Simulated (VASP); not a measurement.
# PbSe in VASP: a series of runs

PbSe is run at these levels: LDA; tasks: single point.

Everything below comes from runs of VASP 6.6.1. Logs are shortened: lines on timing, memory, paths and dates and some standing lists are left out, and cuts for length are marked.

### 1 The cell of the first run

The cell holds a slab with vacuum, 4 atoms: a = 4.328 Å, b = 4.328 Å, c = 15.061 Å, α = 90.00°, β = 90.00°, γ = 90.00°.

### 2 Single point, LDA

Input file INCAR:

```
SYSTEM = PbSe
  ALGO = Normal
  DIPOL = 0.5 0.5 0.500
  EDIFF = 1E-6
  EFIELD = -0.2
  ENCUT = 400
  GGA_COMPAT = .False.
  IDIPOL = 3
  ISIF = 2
  ISMEAR = -1
  LASPH = .True.
  LCHARG = .True.
  LDIPOL = .True.
  LELF = .True.
  LREAL = .False.
  LVACPOTAV = .True.
  LVHAR = .True.
  LWAVE = .False.
  NBANDS = 28
  NELM = 120
  NELMDL = -8
  PREC = Accurate
  SIGMA = 0.2
```

Input file KPOINTS:

```
k-points
0
Gamma
  4 4 1
  0 0 0
```

Input file POSCAR:

```
PbSe
1.0
    4.3284130000      0.0000000000      0.0000000000
    0.0000000000      4.3284130000      0.0000000000
    0.0000000000      0.0000000000     15.0606501841
Pb Se
2 2
Direct
    0.0000000000      0.0000000000      0.3983891749
    0.5000000000      0.5000000000      0.6016108251
    0.5000000000      0.5000000000      0.3983891749
    0.0000000000      0.0000000000      0.6016108251
```

Potentials or basis: VASP PAW LDA potentials, release 64 (Pb_d, Se).

The run is started by

```bash
cat potpaw_LDA.64/Pb_d/POTCAR potpaw_LDA.64/Se/POTCAR > POTCAR
mpirun -np 1 vasp_std > vasp.out
```

OUTCAR:

```text
SYSTEM = PbSe
   EDIFF = 1E-6
   ENCUT = 400
   ISIF = 2
   ISMEAR = -1
   LASPH = .True.
   LREAL = .False.
   NELM = 120
   NELMDL = -8
   PREC = Accurate

 ion  position               nearest neighbor table
   1  0.000  0.000  0.398-   4 3.06   3 3.06   3 3.06   3 3.06   3 3.06
   2  0.500  0.500  0.602-   3 3.06   4 3.06   4 3.06   4 3.06   4 3.06
   3  0.500  0.500  0.398-   2 3.06   1 3.06   1 3.06   1 3.06   1 3.06
   4  0.000  0.000  0.602-   1 3.06   2 3.06   2 3.06   2 3.06   2 3.06

  LATTYP: Found a simple tetragonal cell.
 ALAT       =     4.3284130000
 C/A-ratio  =     3.4794854798

  Lattice vectors:

 A1 = (   4.3284130000,   0.0000000000,   0.0000000000)
 A2 = (   0.0000000000,   4.3284130000,   0.0000000000)
 A3 = (   0.0000000000,   0.0000000000,  15.0606501841)

Analysis of symmetry for initial positions (statically):
=====================================================================
 Subroutine PRICEL returns:
 Original cell was already a primitive cell.

 Routine SETGRP: Setting up the symmetry group for a
 simple tetragonal supercell.

 Subroutine GETGRP returns: Found 16 space group operations
 (whereof  8 operations were pure point group operations)
 out of a pool of 16 trial point group operations.

The static configuration has the point symmetry C_4v.
 The point group associated with its full space group is D_4h.

Analysis of symmetry for dynamics (positions and initial velocities):
=====================================================================
 An external electric field (EFIELD) may reduce the allowed symmetry operations
 Subroutine PRICEL returns:
 Original cell was already a primitive cell.

 Routine SETGRP: Setting up the symmetry group for a
 simple tetragonal supercell.

 Subroutine GETGRP returns: Found  8 space group operations
 (whereof  8 operations were pure point group operations)
 out of a pool of 16 trial point group operations.

The dynamic configuration has the point symmetry C_4v.

 Subroutine INISYM returns: Found  8 space group operations
 (whereof  8 operations are pure point group operations),
 and found     1 'primitive' translations

----------------------------------------------------------------------------------------

                                     Primitive cell

  volume of cell :     282.1637

  direct lattice vectors                    reciprocal lattice vectors
     4.328413000  0.000000000  0.000000000     0.231031558  0.000000000  0.000000000
     0.000000000  4.328413000  0.000000000     0.000000000  0.231031558  0.000000000
     0.000000000  0.000000000 15.060650184     0.000000000  0.000000000  0.066398196

  length of vectors
     4.328413000  4.328413000 15.060650184     0.231031558  0.231031558  0.066398196

  position of ions in fractional coordinates (direct lattice)
     0.000000000  0.000000000  0.398389175
     0.500000000  0.500000000  0.601610825
     0.500000000  0.500000000  0.398389175
     0.000000000  0.000000000  0.601610825

  ion indices of the primitive-cell ions
   primitive index   ion index
                 1           1
                 2           2
                 3           3
                 4           4

----------------------------------------------------------------------------------------

 KPOINTS: k-points

Automatic generation of k-mesh.
 Grid dimensions read from file:
 generate k-points for:    4    4    1

 Generating k-lattice:

  Cartesian coordinates                     Fractional coordinates (reciprocal lattice)
     0.057757890  0.000000000  0.000000000     0.250000000  0.000000000  0.000000000
     0.000000000  0.057757890  0.000000000     0.000000000  0.250000000  0.000000000
     0.000000000  0.000000000  0.066398196     0.000000000  0.000000000  1.000000000

  Length of vectors
     0.057757890  0.057757890  0.066398196

  Shift w.r.t. Gamma in fractional coordinates (k-lattice)
     0.000000000  0.000000000  0.000000000

 Subroutine IBZKPT returns following result:
 ===========================================

 Found      6 irreducible k-points:

 Following reciprocal coordinates:
            Coordinates               Weight
  0.000000  0.000000  0.000000      1.000000
  0.250000  0.000000  0.000000      4.000000
  0.500000  0.000000  0.000000      2.000000
  0.250000  0.250000  0.000000      4.000000
  0.500000  0.250000  0.000000      4.000000
  0.500000  0.500000  0.000000      1.000000
   k-points           NKPTS =      6   k-points in BZ     NKDIM =      6   number of bands    NBANDS=     28
   number of dos      NEDOS =    301   number of ions     NIONS =      4
   total plane-waves  NPLWV =  76832
   dimension x,y,z NGX =    28 NGY =   28 NGZ =   98
   dimension x,y,z NGXF=    56 NGYF=   56 NGZF=  196
   ions per type =               2   2
   NGX,Y,Z   is equivalent  to a cutoff of  10.75, 10.75, 10.82 a.u.
   NGXF,Y,Z  is equivalent  to a cutoff of  21.51, 21.51, 21.64 a.u.
 SYSTEM =  PbSe
   PREC   = accura    normal or accurate (medium, high low for compatibility)
   ISTART =      0    job   : 0-new  1-cont  2-samecut
   ICHARG =      2    charge: 1-file 2-atom 10-const
   ISPIN  =      1    spin polarized calculation?
   LNONCOLLINEAR =      F non collinear calculations
   LSORBIT =      F    spin-orbit coupling
   LASPH  =      T    aspherical Exc in radial PAW
   ENCUT  =  400.0 eV  29.40 Ry    5.42 a.u.   7.06  7.06 24.56*2*pi/ulx,y,z
   NELM   =    120;   NELMIN=  2; NELMDL= -8     # of ELM steps
   EDIFF  = 0.1E-05   stopping-criterion for ELM
   LREAL  =      F    real-space projection
   EDIFFG = 0.1E-04   stopping-criterion for IOM
   NSW    =      0    number of steps for IOM
   IBRION =     -1    ionic relax: 0-MD 1-quasi-New 2-CG
   NFREE  =      0    steps in history (QN), initial steepest desc. (CG)
   ISIF   =      2    stress and relaxation
   ISYM   =      2    0-nonsym 1-usesym 2-fastsym
   POTIM  = 0.5000    time-step for ionic-motion
   TEBEG  =    0.0;   TEEND  =   0.0 temperature during run
   PSTRESS=    0.0 pullay stress
   NELECT =      40.0000    total number of electrons
   NUPDOWN=      -1.0000    fix difference up-down
   EMIN   =  10.00;   EMAX   =-10.00  energy-range for DOS
   EFERMI =   0.00;   METHOD = LEGACY
   ISMEAR =    -1;   SIGMA  =   0.20  broadening in eV -4-tet -1-fermi 0-gaus
   EFERMI_NEDOS =   21; number of points for ismear=-14 and -15
   IALGO  =     38    algorithm
   IMIX   =      4    mixing-type and parameters
     AMIX     =   0.40;   BMIX     =  1.00
     AMIX_MAG =   1.60;   BMIX_MAG =  1.00
  volume/ion in A,a.u.               =      70.54       476.03
  Fermi-wavevector in a.u.,A,eV,Ry     =   0.853613  1.613095  9.913960  0.728656
  Thomas-Fermi vector in A             =   1.970083
   LORBIT       =      0    0 simple, 1 ext, 2 COOP (PROOUT), +10 PAW based schemes
   GGA     = CA    functional components
   LHFCALC =     F    Hartree Fock is set to
   AEXX    =    0.0000 exact exchange contribution
   IVDW    =     0    specifies the selected vdW correction
   LEPSILON=     F    determine dielectric tensor
   LRPA    =     F    only Hartree local field effects (RPA)
 non-spin polarized calculation
  energy-cutoff  :      400.00
  volume of cell :      282.16
 maximum number of plane-waves:      5146
   NGX = 15   NGY = 15   NGZ = 49

 dipolmoment           0.000000      0.000000      0.000000 electrons x Angstroem

 number of electron      39.9999991 magnetization

 dipolmoment           0.000000      0.000000     -0.121222 electrons x Angstroem

 Free energy of the ion-electron system (eV)
  ---------------------------------------------------
  ext. energy  EPLUGINS =         0.00000000
  ---------------------------------------------------
  free energy    TOTEN  =       -18.02613165 eV

  energy without entropy =      -17.96754585  energy(sigma->0) =      -17.99683875

 E-fermi :  -0.3274     XC(G=0):  -4.8127

 val. band max:       -0.9375221500   @ k =   0.5000   0.0000   0.0000
 cond. band min:       0.3167328492   @ k =   0.5000   0.0000   0.0000
 fundamental gap:      1.2542549992
 Fermi energy:        -0.3273832846

 k-point     1 :       0.0000    0.0000    0.0000
  band No.  band energies     occupation
      1     -17.5337      2.00000
      2     -17.4719      2.00000
      3     -17.4383      2.00000
      4     -17.4383      2.00000
      5     -17.4216      2.00000
      6     -17.4138      2.00000
[... 20 lines left out ...]
     27       4.6448      0.00000
     28       4.6646      0.00000

 k-point     2 :       0.2500    0.0000    0.0000
  band No.  band energies     occupation
      1     -17.5105      2.00000
      2     -17.4667      2.00000
      3     -17.4410      2.00000
      4     -17.4367      2.00000
      5     -17.4231      2.00000
      6     -17.4228      2.00000
[... 20 lines left out ...]
     27       3.5443      0.00000
     28       4.7626      0.00000

 k-point     3 :       0.5000    0.0000    0.0000
  band No.  band energies     occupation
      1     -17.4807      2.00000
      2     -17.4722      2.00000
      3     -17.4417      2.00000
      4     -17.4352      2.00000
      5     -17.4342      2.00000
      6     -17.4326      2.00000
[... 20 lines left out ...]
     27       4.6839      0.00000
     28       4.9388      0.00000

 k-point     4 :       0.2500    0.2500    0.0000
  band No.  band energies     occupation
      1     -17.4998      2.00000
      2     -17.4634      2.00000
      3     -17.4451      2.00000
      4     -17.4420      2.00000
      5     -17.4340      2.00000
      6     -17.4227      2.00000
[... 20 lines left out ...]
     27       4.2349      0.00000
     28       5.0167      0.00000

 k-point     5 :       0.5000    0.2500    0.0000
  band No.  band energies     occupation
      1     -17.4842      2.00000
      2     -17.4840      2.00000
      3     -17.4495      2.00000
      4     -17.4476      2.00000
      5     -17.4381      2.00000
      6     -17.4333      2.00000
[... 20 lines left out ...]
     27       4.7238      0.00000
     28       4.9212      0.00000

 k-point     6 :       0.5000    0.5000    0.0000
  band No.  band energies     occupation
      1     -17.5126      2.00000
      2     -17.5053      2.00000
      3     -17.4516      2.00000
      4     -17.4516      2.00000
      5     -17.4409      2.00000
      6     -17.4378      2.00000
[... 20 lines left out ...]
     27       5.2557      0.00000
     28       5.2557      0.00000

------------------------ aborting loop because EDIFF is reached ----------------------------------------

  FORCE on cell =-STRESS in cart. coord.  units (eV):
  Direction    XX          YY          ZZ          XY          YZ          ZX
  --------------------------------------------------------------------------------------
  -------------------------------------------------------------------------------------
  Total       -2.3692863     -2.3692863     -4.7366697      0.0000000      0.0000000      0.0000000
  in kB      -13.4532441    -13.4532441    -26.8956832      0.0000000      0.0000000      0.0000000
  external PRESSURE =     -17.9340571 kB  Pullay stress =       0.0000000 kB

 VOLUME and BASIS-vectors are now :
 -----------------------------------------------------------------------------
  energy-cutoff  :      400.00
  volume of cell :      282.16
      direct lattice vectors                 reciprocal lattice vectors
     4.328413000  0.000000000  0.000000000     0.231031558  0.000000000  0.000000000
     0.000000000  4.328413000  0.000000000     0.000000000  0.231031558  0.000000000
     0.000000000  0.000000000 15.060650184     0.000000000  0.000000000  0.066398196

 POSITION                                       TOTAL-FORCE (eV/Angst)
 -----------------------------------------------------------------------------------
      0.00000      0.00000      6.00000        -0.000000      0.000000      0.882427
      2.16421      2.16421      9.06065         0.000000     -0.000000     -0.792223
      2.16421      2.16421      6.00000         0.000000      0.000000      0.641858
      0.00000      0.00000      9.06065         0.000000      0.000000     -0.732061
 -----------------------------------------------------------------------------------
    total drift:                                0.000000      0.000000     -0.000245

  FREE ENERGIE OF THE ION-ELECTRON SYSTEM (eV)
  ---------------------------------------------------
  free  energy   TOTEN  =       -18.0261316493 eV

  energy  without entropy=      -17.9675458453  energy(sigma->0) =      -17.99683875
```

Run time: 48 s. Hardware: 1 thread of Intel Xeon (Emerald Rapids), shared host; peak memory 0.22 GiB.

What came out:

| Property | Result |
| --- | --- |
| Free energy | -18.0261 eV |
| Largest force | 0.882 eV/Å |
| Band gap on the k mesh | 1.25 eV |

Forces on the atoms (eV/Å):
```
Pb   0.000  0.000  0.882
Pb   0.000  0.000 -0.792
Se   0.000  0.000  0.642
Se   0.000  0.000 -0.732
```

Levels at points of the mesh, in eV from the valence-band top:
| k point | band 16 | band 17 | band 18 | band 19 | band 20 | band 21 | band 22 | band 23 | band 24 | band 25 |
| --- | --- | --- | --- | --- | --- | --- | --- | --- | --- | --- |
| (0.00, 0.00, 0.00) | -2.36 | -2.36 | -1.64 | -1.64 | -0.67 | 1.63 | 3.72 | 4.32 | 4.60 | 5.11 |
| (0.50, 0.00, 0.00) | -1.73 | -0.89 | -0.87 | -0.02 | 0.00 | 1.25 | 1.28 | 2.26 | 2.28 | 2.30 |
| (0.50, 0.50, 0.00) | -4.09 | -3.19 | -3.19 | -1.41 | -1.39 | 2.86 | 2.92 | 4.89 | 4.89 | 5.58 |

Caveat: spin-orbit coupling is left out, which moves the levels of the heavy elements.

(Continued in part 2 of 2.)
